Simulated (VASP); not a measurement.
Wanted: the native input for a VASP 6.6.1 run.

| Property | Result |
| --- | --- |
| Task | single point |
| Functional | PBEsol |
| Potentials or basis | VASP PAW PBE potentials, release 64 (Al, Sn_d, S) |
| Cutoff | 520 eV |
| k mesh | 6 × 6 × 6 |
| Occupations | fermi-dirac, width 0.03 eV |
| Spin | no spin polarisation |
| Dipole correction | no |
| Further INCAR settings | ALGO = Normal; EDIFF = 1e-06; NBANDS = 31 |

The structure of Al2SnS4 lies in POSCAR:

```
Al2SnS4
1.0
    1.7846392854      1.0303619719     12.7404204115
   -1.7846392854      1.0303619719     12.7404204115
    0.0000000000     -2.0607239437     12.7404204115
Al Sn S
2 1 4
Direct
    0.5741248460      0.5741248460      0.5741248460
    0.4258751540      0.4258751540      0.4258751540
    0.0000000000      0.0000000000      0.0000000000
    0.8786545910      0.8786545910      0.8786545910
    0.7180402980      0.7180402980      0.7180402980
    0.2819597020      0.2819597020      0.2819597020
    0.1213454090      0.1213454090      0.1213454090
```

These files were run (other wordings do the same):

INCAR

```
PREC = Accurate
ENCUT = 520
EDIFF = 1E-6
ISMEAR = -1
SIGMA = 0.03
LREAL = F
LASPH = T
NELM = 100
ALGO = Normal
ISIF = 2
LWAVE = F
LCHARG = T
GGA = PS
LELF = T
LVHAR = T
NBANDS = 31
```

KPOINTS

```
regular mesh
0
Gamma
  6 6 6
```

Potentials or basis: VASP PAW PBE potentials, release 64 (Al, Sn_d, S).

Command:

```bash
$ cat potpaw_PBE.64/Al/POTCAR potpaw_PBE.64/Sn_d/POTCAR potpaw_PBE.64/S/POTCAR > POTCAR
$ mpirun -np 1 vasp_std > vasp.out
```

It gave:

```json
{
 "Pressure": "0.0 GPa",
 "Largest force": "0.009 eV/Å",
 "Band gap on the k mesh": "0.13 eV (least direct gap 1.33 eV)"
}
```

Caveat: semilocal functionals underestimate gaps, and a narrow one can read as zero; the PAW data sets were made with another functional, which shifts forces and pressure a little; spin-orbit coupling is left out, which moves the levels of the heavy elements.

Run time: 25 min on 1 thread of Intel(R) Xeon(R) 6975P-C (Granite Rapids) (shared host), peak memory 1.5 GiB.
